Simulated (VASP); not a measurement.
# ZrB2 (P6/mmm) in VASP: single point with PBE

Aim: the single point of ZrB2 with PBE.

Everything below comes from runs of VASP 6.6.1. Logs are shortened: lines on timing, memory, paths and dates and some standing lists are left out, and cuts for length are marked.

### 1 The cell of the first run

The structure is hexagonal, space group P6/mmm (No. 191). Conventional cell: a = 3.171 Å, b = 3.171 Å, c = 3.542 Å, α = 90.00°, β = 90.00°, γ = 120.00°. Within 3.4 Å of Zr (site symmetry 6/mmm) lie 12 B at 2.55 Å and 6 Zr at 3.17 Å. Within 2.4 Å of B (site symmetry -6m2) lie 3 B at 1.83 Å.

### 2 Single point, PBE, non-collinear spin, zero start, spin-orbit coupling

POSCAR

```
ZrB2
1.0
    3.1712186820      0.0000000000      0.0000000000
   -1.5856093410      2.7463559396      0.0000000000
    0.0000000000      0.0000000000      3.5419291061
Zr B
1 2
Direct
    0.0000000000      0.0000000000      0.0000000000
    0.3333333333      0.6666666667      0.5000000000
    0.6666666667      0.3333333333      0.5000000000
```

INCAR.step1

```
PREC     = Accurate       # precision mode
ENCUT    = 520            # plane-wave cutoff, eV
EDIFF    = 1E-6           # SCF threshold, eV
ISMEAR   = 0              # smearing method
SIGMA    = 0.05           # smearing width, eV
LREAL    = False          # projectors in reciprocal space
LASPH    = True           # aspherical terms in the spheres
NELM     = 150            # most SCF steps
ALGO     = Normal         # electronic algorithm
ISIF     = 2              # what is computed and relaxed
LWAVE    = False          # write WAVECAR
LCHARG   = True           # write CHGCAR
MAGMOM   = 0 0 0 0 0 0 0 0 0 # initial moments
LSORBIT  = True           # spin-orbit coupling
GGA_COMPAT= False        
LORBMOM  = True         
LMAXMIX  = 4              # l up to which the mixer works
GGA      = PE             # functional
NBANDS   = 31             # bands
```

KPOINTS.step1

```
Automatic mesh
0
Gamma
  12 12 10
```

INCAR.step2

```
PREC     = Accurate       # precision mode
ENCUT    = 520            # plane-wave cutoff, eV
EDIFF    = 1E-6           # SCF threshold, eV
ISMEAR   = -5             # smearing method
SIGMA    = 0.05           # smearing width, eV
LREAL    = False          # projectors in reciprocal space
LASPH    = True           # aspherical terms in the spheres
NELM     = 150            # most SCF steps
ALGO     = Normal         # electronic algorithm
ISIF     = 2              # what is computed and relaxed
LWAVE    = False          # write WAVECAR
LCHARG   = False          # write CHGCAR
MAGMOM   = 0 0 0 0 0 0 0 0 0 # initial moments
LORBIT   = 10             # projections on sites
LSORBIT  = True           # spin-orbit coupling
GGA_COMPAT= False        
LORBMOM  = True         
LMAXMIX  = 4              # l up to which the mixer works
GGA      = PE             # functional
NBANDS   = 31             # bands
NEDOS    = 2001           # points of the DOS
ICHARG   = 11             # starting density
```

KPOINTS.step2

```
Automatic mesh
0
Gamma
  18 18 15
```

Potentials or basis: VASP PAW PBE potentials, release 64 (Zr_sv, B).

Run with:

```
$ cat potpaw_PBE.64/Zr_sv/POTCAR potpaw_PBE.64/B/POTCAR > POTCAR
$ cp INCAR.step1 INCAR
$ cp KPOINTS.step1 KPOINTS
$ mpirun -np 1 vasp_ncl > vasp.out
$ cp INCAR.step2 INCAR
$ cp KPOINTS.step2 KPOINTS
$ mpirun -np 1 vasp_ncl > vasp.out
```

OUTCAR:

```text
PREC = Accurate
   ENCUT = 520
   EDIFF = 1E-6
   ISMEAR = -5
   LREAL = False
   LASPH = True
   NELM = 150
   ISIF = 2
   LORBIT = 10
   LSORBIT = True
   GGA = PE
   ICHARG = 11

 ion  position               nearest neighbor table
   1  0.000  0.000  0.000-   2 2.55   3 2.55   2 2.55   3 2.55   3 2.55   3 2.55   2 2.55   2 2.55
                             3 2.55   3 2.55   2 2.55   2 2.55
   2  0.333  0.667  0.500-   3 1.83   3 1.83   3 1.83   1 2.55   1 2.55   1 2.55   1 2.55   1 2.55
                             1 2.55
   3  0.667  0.333  0.500-   2 1.83   2 1.83   2 1.83   1 2.55   1 2.55   1 2.55   1 2.55   1 2.55
                             1 2.55

  LATTYP: Found a hexagonal cell.
 ALAT       =     3.1712186820
 C/A-ratio  =     1.1168984108

  Lattice vectors:

 A1 = (   3.1712186820,   0.0000000000,   0.0000000000)
 A2 = (  -1.5856093410,   2.7463559396,   0.0000000000)
 A3 = (   0.0000000000,   0.0000000000,   3.5419291061)

Analysis of symmetry for initial positions (statically):
=====================================================================
 Subroutine PRICEL returns:
 Original cell was already a primitive cell.

 Routine SETGRP: Setting up the symmetry group for a
 hexagonal supercell.

 Subroutine GETGRP returns: Found 24 space group operations
 (whereof 24 operations were pure point group operations)
 out of a pool of 24 trial point group operations.

The static configuration has the point symmetry D_6h.

Analysis of symmetry for dynamics (positions and initial velocities):
=====================================================================
 Subroutine PRICEL returns:
 Original cell was already a primitive cell.

 Routine SETGRP: Setting up the symmetry group for a
 hexagonal supercell.

 Subroutine GETGRP returns: Found 24 space group operations
 (whereof 24 operations were pure point group operations)
 out of a pool of 24 trial point group operations.

The dynamic configuration has the point symmetry D_6h.

Analysis of structural, dynamic, and magnetic symmetry:
=====================================================================
 Subroutine PRICEL returns:
 Original cell was already a primitive cell.

 Routine SETGRP: Setting up the symmetry group for a
 hexagonal supercell.

 Subroutine GETGRP returns: Found 24 space group operations
 (whereof 24 operations were pure point group operations)
 out of a pool of 24 trial point group operations.

The overall configuration has the point symmetry D_6h.

 Subroutine INISYM returns: Found 24 space group operations
 (whereof 24 operations are pure point group operations),
 and found     1 'primitive' translations

----------------------------------------------------------------------------------------

                                     Primitive cell

  volume of cell :      30.8477

  direct lattice vectors                    reciprocal lattice vectors
     3.171218682  0.000000000  0.000000000     0.315336185  0.182059431  0.000000000
    -1.585609341  2.746355940  0.000000000     0.000000000  0.364118862  0.000000000
     0.000000000  0.000000000  3.541929106     0.000000000  0.000000000  0.282332020

  length of vectors
     3.171218682  3.171218682  3.541929106     0.364118862  0.364118862  0.282332020

  position of ions in fractional coordinates (direct lattice)
     0.000000000  0.000000000  0.000000000
     0.333333333  0.666666667  0.500000000
     0.666666667  0.333333333  0.500000000

  ion indices of the primitive-cell ions
   primitive index   ion index
                 1           1
                 2           2
                 3           3

----------------------------------------------------------------------------------------

 KPOINTS: Automatic mesh

Automatic generation of k-mesh.
 Grid dimensions read from file:
 generate k-points for:   18   18   15

 Generating k-lattice:

[... 98 lines left out ...]
 NGX is ok and might be reduce to    24

 number of electron      18.0000000 magnetization       0.0000000      0.0000000      0.0000000

 Free energy of the ion-electron system (eV)
  ---------------------------------------------------
  ext. energy  EPLUGINS =         0.00000000
  ---------------------------------------------------
  free energy    TOTEN  =       -25.04784170 eV

  energy without entropy =      -25.04784170  energy(sigma->0) =      -25.04784170

 E-fermi :  10.6091     XC(G=0): -12.4277

 val. band max:       10.6173359815   @ k =   0.0556   0.0556   0.4667
 cond. band min:      10.4409420795   @ k =   0.1667   0.1667   0.2000
 fundamental gap:     -0.1763939020
 Fermi energy:        10.6091460214

 k-point     1 :       0.0000    0.0000    0.0000
  band No.  band energies     occupation
      1     -38.1581      1.00000
      2     -38.1581      1.00000
      3     -17.1800      1.00000
      4     -17.1800      1.00000
      5     -15.5631      1.00000
      6     -15.5631      1.00000
[... 781 lines left out ...]
     29      19.1870      0.00000
     30      19.1887      0.00000

 [... further k-points ...]

 [bands above 30 left out]

------------------------ aborting loop because EDIFF is reached ----------------------------------------

  FORCE on cell =-STRESS in cart. coord.  units (eV):
  Direction    XX          YY          ZZ          XY          YZ          ZX
  --------------------------------------------------------------------------------------
  -------------------------------------------------------------------------------------
  Total        0.0225360      0.0225360      0.0804197      0.0000000      0.0000000      0.0000000
  in kB        1.1704792      1.1704792      4.1768615      0.0000000      0.0000000      0.0000000
  external PRESSURE =       2.1726066 kB  Pullay stress =       0.0000000 kB

 VOLUME and BASIS-vectors are now :
 -----------------------------------------------------------------------------
  energy-cutoff  :      520.00
  volume of cell :       30.85
      direct lattice vectors                 reciprocal lattice vectors
     3.171218682  0.000000000  0.000000000     0.315336185  0.182059431  0.000000000
    -1.585609341  2.746355940  0.000000000     0.000000000  0.364118862  0.000000000
     0.000000000  0.000000000  3.541929106     0.000000000  0.000000000  0.282332020

 POSITION                                       TOTAL-FORCE (eV/Angst)
 -----------------------------------------------------------------------------------
      0.00000      0.00000      0.00000         0.000000      0.000000      0.000000
     -0.00000      1.83090      1.77096         0.000000     -0.000000      0.000000
      1.58561      0.91545      1.77096        -0.000000      0.000000     -0.000000
 -----------------------------------------------------------------------------------
    total drift:                               -0.000000      0.000000     -0.000000

  FREE ENERGIE OF THE ION-ELECTRON SYSTEM (eV)
  ---------------------------------------------------
  free  energy   TOTEN  =       -25.0478416961 eV

  energy  without entropy=      -25.0478416961  energy(sigma->0) =      -25.04784170

 orbital moment (x)

 # of ion     p       d       tot
 ----------------------------------------
  1         0.000  -0.000  -0.000
  2         0.000   0.000   0.000
  3         0.000   0.000   0.000
 ----------------------------------------
            0.000  -0.000   0.000

 orbital moment (y)

 # of ion     p       d       tot
 ----------------------------------------
  1         0.000  -0.000  -0.000
  2         0.000   0.000   0.000
  3         0.000   0.000   0.000
 ----------------------------------------
            0.000  -0.000   0.000

 orbital moment (z)

 # of ion     p       d       tot
 ----------------------------------------
  1         0.000   0.000   0.000
  2        -0.000   0.000  -0.000
  3        -0.000   0.000  -0.000
 ----------------------------------------
           -0.000   0.000  -0.000

 Spin-Orbit-Coupling matrix elements

 Ion:    1  E_soc:     -0.1393989
 l=   1
     0.0000000    -0.0225107    -0.0226181
    -0.0225107     0.0000000    -0.0225107
    -0.0226181    -0.0225107     0.0000000
 l=   2
     0.0000000    -0.0001345     0.0000000    -0.0001345    -0.0006829
    -0.0001345     0.0000000    -0.0003639    -0.0001114    -0.0001345
     0.0000000    -0.0003639     0.0000000    -0.0003639     0.0000000
    -0.0001345    -0.0001114    -0.0003639     0.0000000    -0.0001345
    -0.0006829    -0.0001345     0.0000000    -0.0001345     0.0000000
 l=   3
     0.0000000     0.0000000     0.0000000     0.0000000     0.0000000     0.0000000     0.0000000
     0.0000000     0.0000000     0.0000000     0.0000000     0.0000000     0.0000000     0.0000000
     0.0000000     0.0000000     0.0000000     0.0000000     0.0000000     0.0000000     0.0000000
     0.0000000     0.0000000     0.0000000     0.0000000     0.0000000     0.0000000     0.0000000
[... 29 lines left out ...]
 l=   2
     0.0000000     0.0000000     0.0000000     0.0000000     0.0000000
     0.0000000     0.0000000     0.0000000     0.0000000     0.0000000
     0.0000000     0.0000000     0.0000000     0.0000000     0.0000000
     0.0000000     0.0000000     0.0000000     0.0000000     0.0000000
     0.0000000     0.0000000     0.0000000     0.0000000     0.0000000
 l=   3
     0.0000000     0.0000000     0.0000000     0.0000000     0.0000000     0.0000000     0.0000000
     0.0000000     0.0000000     0.0000000     0.0000000     0.0000000     0.0000000     0.0000000
     0.0000000     0.0000000     0.0000000     0.0000000     0.0000000     0.0000000     0.0000000
     0.0000000     0.0000000     0.0000000     0.0000000     0.0000000     0.0000000     0.0000000
     0.0000000     0.0000000     0.0000000     0.0000000     0.0000000     0.0000000     0.0000000
     0.0000000     0.0000000     0.0000000     0.0000000     0.0000000     0.0000000     0.0000000
     0.0000000     0.0000000     0.0000000     0.0000000     0.0000000     0.0000000     0.0000000

 total charge

# of ion       s       p       d       tot
------------------------------------------
    1        2.167   6.030   1.767   9.965
    2        0.664   1.237   0.000   1.902
    3        0.664   1.237   0.000   1.902
--------------------------------------------------
tot          3.496   8.505   1.767  13.768

 magnetization (x)

# of ion       s       p       d       tot
------------------------------------------
    1        0.000   0.000   0.000   0.000
    2        0.000   0.000   0.000   0.000
    3        0.000   0.000   0.000   0.000
--------------------------------------------------
tot          0.000   0.000   0.000   0.000

 magnetization (y)

# of ion       s       p       d       tot
------------------------------------------
    1        0.000   0.000  -0.000   0.000
    2        0.000   0.000   0.000   0.000
    3        0.000   0.000   0.000   0.000
--------------------------------------------------
tot          0.000   0.000  -0.000   0.000

 magnetization (z)

# of ion       s       p       d       tot
------------------------------------------
    1        0.000   0.000  -0.000   0.000
    2        0.000   0.000   0.000   0.000
    3        0.000   0.000   0.000   0.000
--------------------------------------------------
tot          0.000   0.000  -0.000   0.000
```

It took 7.4 min on 1 thread of Intel Xeon 6975P-C, shared host; peak memory 0.5 GiB.

What came out:

* Net moment: 0.00 μB per cell
* Valence electrons inside the program's atomic spheres: Zr 9.96; B 1.90

Moments on the atoms (μB; x, y, z):
```
Zr  0.00 0.00 0.00
B   0.00 0.00 0.00
B   0.00 0.00 0.00
```
